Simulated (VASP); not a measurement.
Set up this calculation in VASP 6.6.1, as the native input.

```
Task                   : single point
Functional             : PBEsol
Potentials or basis    : VASP PAW PBE potentials, release 64 (Ta_pv)
Cutoff                 : 520 eV
k mesh                 : 24 × 24 × 14
Occupations            : gaussian, width 0.15 eV
Spin                   : no spin polarisation
Dipole correction      : no
Further INCAR settings : ALGO = Fast; EDIFF = 1e-06; NBANDS = 18
```

The structure of Ta lies in POSCAR:

```
Ta
1.0
    2.6268592118      0.0000000000      0.0000000000
   -1.3134296059      2.2749268096      0.0000000000
    0.0000000000      0.0000000000      6.0645799507
Ta
2
Direct
    0.6666666667      0.3333333333      0.7500000000
    0.3333333333      0.6666666667      0.2500000000
```

This isn't the form of Ta at room conditions, which is bcc.

This cell differs from its parent crystal: ratio of the length along z to the lengths across it x 1.3, volume and fractional coordinates fixed.

These files were run (other wordings do the same):

INCAR

```
SYSTEM = Ta
PREC = Accurate
ENCUT = 520
EDIFF = 1E-6
ISMEAR = 0
SIGMA = 0.15
LREAL = .FALSE.
LASPH = .TRUE.
NELM = 80
ALGO = Fast
ISIF = 2
LWAVE = .FALSE.
LCHARG = .FALSE.
GGA = PS
NBANDS = 18
```

KPOINTS

```
regular mesh
0
G
  24 24 14
  0 0 0
```

Potentials or basis: VASP PAW PBE potentials, release 64 (Ta_pv).

Launch:

```console
$ cat potpaw_PBE.64/Ta_pv/POTCAR > POTCAR
$ mpirun -np 1 vasp_std > vasp.out
```

Results of the run:

- Pressure: 17.2 GPa
- Band gap on the k mesh: zero (bands 11 and 12 overlap by 3.42 eV)

Caveat: the stress differs along the axes, from -30 to 41 GPa; the PAW data sets were made with another functional, which shifts forces and pressure a little; spin-orbit coupling is left out, which moves the levels of the heavy elements.

It took 120 s on 1 thread of Intel(R) Xeon(R) 6975P-C (Granite Rapids), on a shared host, peak memory 0.35 GiB.
